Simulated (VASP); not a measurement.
# Cu (P6_3/mmc) in VASP: notebook

The runs below take Cu through single point, with r2SCAN.

All numbers are computed with VASP 6.6.1; they aren't measurements. Logs are shortened: lines on timing, memory, paths and dates and some standing lists are left out, and cuts for length are marked.

### Step 1. The cell of the first run

The structure is hexagonal, space group P6_3/mmc (No. 194). Conventional cell: a = 2.724 Å, b = 2.724 Å, c = 8.899 Å, α = 90.00°, β = 90.00°, γ = 120.00°. Cu (site symmetry -3m) has 12 Cu at 2.72 Å within 3.6 Å. Cu (site symmetry -6m2) has 12 Cu at 2.72 Å within 3.6 Å.

### Step 2. Single point, r2SCAN

POSCAR

```
Cu
1.0
    2.7243669335      0.0000000000      0.0000000000
   -1.3621834667      2.3593709737      0.0000000000
    0.0000000000      0.0000000000      8.8986359032
Cu
4
Direct
    0.0000000000      0.0000000000      0.0000000000
    0.0000000000      0.0000000000      0.5000000000
    0.3333333333      0.6666666667      0.2500000000
    0.6666666667      0.3333333333      0.7500000000
```

INCAR.step1

```
PREC = Accurate
ENCUT = 520
ISMEAR = 0
SIGMA = 0.1
LREAL = F
LASPH = T
NELM = 100
NBANDS = 30
GGA = PE
ALGO = Normal
EDIFF = 1E-4
LWAVE = T
LCHARG = F
```

INCAR.step2

```
PREC = Accurate
ENCUT = 520
EDIFF = 1E-6
ISMEAR = 0
SIGMA = 0.1
LREAL = F
LASPH = T
NELM = 100
ALGO = Normal
ISIF = 2
LWAVE = F
LCHARG = F
METAGGA = R2SCAN
LMIXTAU = T
NBANDS = 30
ISTART = 1
```

KPOINTS

```
Automatic mesh
0
Gamma
  6 6 2
```

Potentials or basis: VASP PAW PBE potentials, release 64 (Cu).

Launch:

```bash
cat potpaw_PBE.64/Cu/POTCAR > POTCAR
cp INCAR.step1 INCAR
mpirun -np 1 vasp_std > vasp.out
cp INCAR.step2 INCAR
mpirun -np 1 vasp_std > vasp.out
```

OUTCAR:

```text
PREC = Accurate
   ENCUT = 520
   EDIFF = 1E-6
   ISMEAR = 0
   LREAL = F
   LASPH = T
   NELM = 100
   ISIF = 2
   METAGGA = R2SCAN
   ISTART = 1

 ion  position               nearest neighbor table
   1  0.000  0.000  0.000-   3 2.72   4 2.72   4 2.72   3 2.72   4 2.72   3 2.72
   2  0.000  0.000  0.500-   3 2.72   4 2.72   4 2.72   3 2.72   4 2.72   3 2.72
   3  0.333  0.667  0.250-   1 2.72   2 2.72   1 2.72   2 2.72   1 2.72   2 2.72
   4  0.667  0.333  0.750-   1 2.72   2 2.72   1 2.72   2 2.72   1 2.72   2 2.72

  LATTYP: Found a hexagonal cell.
 ALAT       =     2.7243669335
 C/A-ratio  =     3.2663132832

  Lattice vectors:

 A1 = (   2.7243669335,   0.0000000000,   0.0000000000)
 A2 = (  -1.3621834667,   2.3593709737,   0.0000000000)
 A3 = (   0.0000000000,   0.0000000000,   8.8986359032)

Analysis of symmetry for initial positions (statically):
=====================================================================
 Subroutine PRICEL returns:
 Original cell was already a primitive cell.

 Routine SETGRP: Setting up the symmetry group for a
 hexagonal supercell.

 Subroutine GETGRP returns: Found 24 space group operations
 (whereof 12 operations were pure point group operations)
 out of a pool of 24 trial point group operations.

The static configuration has the point symmetry D_3d.
 The point group associated with its full space group is D_6h.

Analysis of symmetry for dynamics (positions and initial velocities):
=====================================================================
 Subroutine PRICEL returns:
 Original cell was already a primitive cell.

 Routine SETGRP: Setting up the symmetry group for a
 hexagonal supercell.

 Subroutine GETGRP returns: Found 24 space group operations
 (whereof 12 operations were pure point group operations)
 out of a pool of 24 trial point group operations.

The dynamic configuration has the point symmetry D_3d.
 The point group associated with its full space group is D_6h.

 Subroutine INISYM returns: Found 24 space group operations
 (whereof 12 operations are pure point group operations),
 and found     1 'primitive' translations

----------------------------------------------------------------------------------------

                                     Primitive cell
[... 79 lines left out ...]
   LNONCOLLINEAR =      F non collinear calculations
   LSORBIT =      F    spin-orbit coupling
   LASPH  =      T    aspherical Exc in radial PAW
   ENCUT  =  520.0 eV  38.22 Ry    6.18 a.u.   5.07  5.07 16.55*2*pi/ulx,y,z
   NELM   =    100;   NELMIN=  2; NELMDL=  0     # of ELM steps
   EDIFF  = 0.1E-05   stopping-criterion for ELM
   LREAL  =      F    real-space projection
   EDIFFG = 0.1E-04   stopping-criterion for IOM
   NSW    =      0    number of steps for IOM
   IBRION =     -1    ionic relax: 0-MD 1-quasi-New 2-CG
   NFREE  =      0    steps in history (QN), initial steepest desc. (CG)
   ISIF   =      2    stress and relaxation
   ISYM   =      2    0-nonsym 1-usesym 2-fastsym
   POTIM  = 0.5000    time-step for ionic-motion
   TEBEG  =    0.0;   TEEND  =   0.0 temperature during run
   PSTRESS=    0.0 pullay stress
   NELECT =      44.0000    total number of electrons
   NUPDOWN=      -1.0000    fix difference up-down
   EMIN   =  10.00;   EMAX   =-10.00  energy-range for DOS
   EFERMI =   0.00;   METHOD = LEGACY
   ISMEAR =     0;   SIGMA  =   0.10  broadening in eV -4-tet -1-fermi 0-gaus
   EFERMI_NEDOS =   21; number of points for ismear=-14 and -15
   IALGO  =     38    algorithm
   IMIX   =      4    mixing-type and parameters
     AMIX     =   0.40;   BMIX     =  1.00
     AMIX_MAG =   1.60;   BMIX_MAG =  1.00
  volume/ion in A,a.u.               =      14.30        96.50
  Fermi-wavevector in a.u.,A,eV,Ry     =   1.500021  2.834628 30.613960  2.250063
  Thomas-Fermi vector in A             =   2.611575
   LORBIT       =      0    0 simple, 1 ext, 2 COOP (PROOUT), +10 PAW based schemes
   METAGGA = R2SCAN    functional components
   LHFCALC =     F    Hartree Fock is set to
   AEXX    =    0.0000 exact exchange contribution
   IVDW    =     0    specifies the selected vdW correction
   LEPSILON=     F    determine dielectric tensor
   LRPA    =     F    only Hartree local field effects (RPA)
 non-spin polarized calculation
 Gauss-broadening in eV      SIGMA  =   0.10
  energy-cutoff  :      520.00
  volume of cell :       57.20
 maximum number of plane-waves:      1552
   NGX = 11   NGY = 11   NGZ = 33

 number of electron      43.9999964 magnetization

 Free energy of the ion-electron system (eV)
  ---------------------------------------------------
  ext. energy  EPLUGINS =         0.00000000
  ---------------------------------------------------
  free energy    TOTEN  =       -42.35514721 eV

  energy without entropy =      -42.34121000  energy(sigma->0) =      -42.34817861

 E-fermi :   5.1561     XC(G=0): -12.4982

 val. band max:        5.0967912635   @ k =   0.3333   0.1667   0.5000
 cond. band min:       5.4587903974   @ k =   0.5000   0.0000   0.5000
 fundamental gap:      0.3619991339
 Fermi energy:         5.1560601203

 k-point     1 :       0.0000    0.0000    0.0000
  band No.  band energies     occupation
      1      -2.9679      2.00000
      2      -1.0284      2.00000
      3      -1.0141      2.00000
      4       1.0434      2.00000
      5       2.5004      2.00000
      6       2.5130      2.00000
[... 451 lines left out ...]
     29      12.7532      0.00000
     30      12.7532      0.00000

------------------------ aborting loop because EDIFF is reached ----------------------------------------

  FORCE on cell =-STRESS in cart. coord.  units (eV):
  Direction    XX          YY          ZZ          XY          YZ          ZX
  --------------------------------------------------------------------------------------
  -------------------------------------------------------------------------------------
  Total       -6.6952758     -6.6952758     -7.8209825     -0.0000000      0.0000000      0.0000000
  in kB     -187.5399435   -187.5399435   -219.0718760     -0.0000000      0.0000000      0.0000000
  external PRESSURE =    -198.0505877 kB  Pullay stress =       0.0000000 kB

 VOLUME and BASIS-vectors are now :
 -----------------------------------------------------------------------------
  energy-cutoff  :      520.00
  volume of cell :       57.20
      direct lattice vectors                 reciprocal lattice vectors
     2.724366933  0.000000000  0.000000000     0.367057751  0.211920891  0.000000000
    -1.362183467  2.359370974  0.000000000     0.000000000  0.423841783  0.000000000
     0.000000000  0.000000000  8.898635903     0.000000000  0.000000000  0.112376774

 POSITION                                       TOTAL-FORCE (eV/Angst)
 -----------------------------------------------------------------------------------
      0.00000      0.00000      0.00000        -0.000000     -0.000000      0.000000
      0.00000      0.00000      4.44932        -0.000000     -0.000000      0.000000
     -0.00000      1.57291      2.22466         0.000000      0.000000     -0.000000
      1.36218      0.78646      6.67398        -0.000000      0.000000      0.000000
 -----------------------------------------------------------------------------------
    total drift:                                0.000000     -0.000000      0.000000

  FREE ENERGIE OF THE ION-ELECTRON SYSTEM (eV)
  ---------------------------------------------------
  free  energy   TOTEN  =       -42.3551472092 eV

  energy  without entropy=      -42.3412100049  energy(sigma->0) =      -42.34817861
```

OSZICAR.step1:

```text
N       E                     dE             d eps       ncg     rms          rms(c)
DAV:   1     0.337972744074E+03    0.33797E+03   -0.19891E+04   880   0.249E+03
DAV:   2     0.134181510478E+02   -0.32455E+03   -0.31351E+03   840   0.387E+02
DAV:   3    -0.166915720089E+02   -0.30110E+02   -0.28168E+02   936   0.164E+02
DAV:   4    -0.174609083898E+02   -0.76934E+00   -0.76801E+00   974   0.348E+01
DAV:   5    -0.174693175415E+02   -0.84092E-02   -0.84087E-02  1128   0.337E+00    0.146E+01
DAV:   6    -0.163450102324E+02    0.11243E+01   -0.34443E+01   936   0.116E+02    0.970E+00
DAV:   7    -0.143372053153E+02    0.20078E+01   -0.72783E+00   974   0.527E+01    0.682E-01
DAV:   8    -0.143312382053E+02    0.59671E-02   -0.21120E-01  1148   0.915E+00    0.107E+00
DAV:   9    -0.143232200138E+02    0.80182E-02   -0.33071E-02   990   0.588E+00    0.782E-01
DAV:  10    -0.143127494927E+02    0.10471E-01   -0.28435E-02   978   0.323E+00    0.285E-02
DAV:  11    -0.143128971316E+02   -0.14764E-03   -0.10569E-03   990   0.425E-01    0.502E-02
DAV:  12    -0.143128621197E+02    0.35012E-04   -0.21881E-04   636   0.293E-01
   1 F= -.14312862E+02 E0= -.14305882E+02  d E =-.139604E-01
```

Run time: 2.8 min. Hardware: 1 thread of Intel Xeon Platinum 8259CL at 2.50GHz (Skylake/Cascade Lake), shared host; peak memory 0.17 GiB.

Results:

```
Free energy            : -42.3551 eV
Pressure               : -19.8 GPa
Band gap on the k mesh : zero (band 22 reaches 8.47 eV, above the bottom of band 23 at 3.61 eV)
```

Levels at points of the mesh, in eV from the Fermi level:
| k point | band 20 | band 21 | band 22 | band 23 | band 24 | band 25 |
| --- | --- | --- | --- | --- | --- | --- |
| (0.00, 0.00, 0.00) | -1.68 | -1.68 | -1.46 | -1.46 | -0.38 | 3.21 |
| (0.50, 0.00, 0.00) | -1.34 | -0.11 | 0.86 | 0.97 | 1.56 | 4.01 |
| (0.00, 0.00, 0.50) | -1.89 | -1.55 | -1.55 | -1.55 | -1.55 | 6.31 |
| (0.50, 0.00, 0.50) | -1.35 | 0.30 | 0.30 | 1.39 | 1.39 | 4.67 |

Caveat: the k points lie up to 0.44 Å⁻¹ apart; the PAW data sets were made with another functional, which shifts forces and pressure a little.

[end of part 1 of 2]
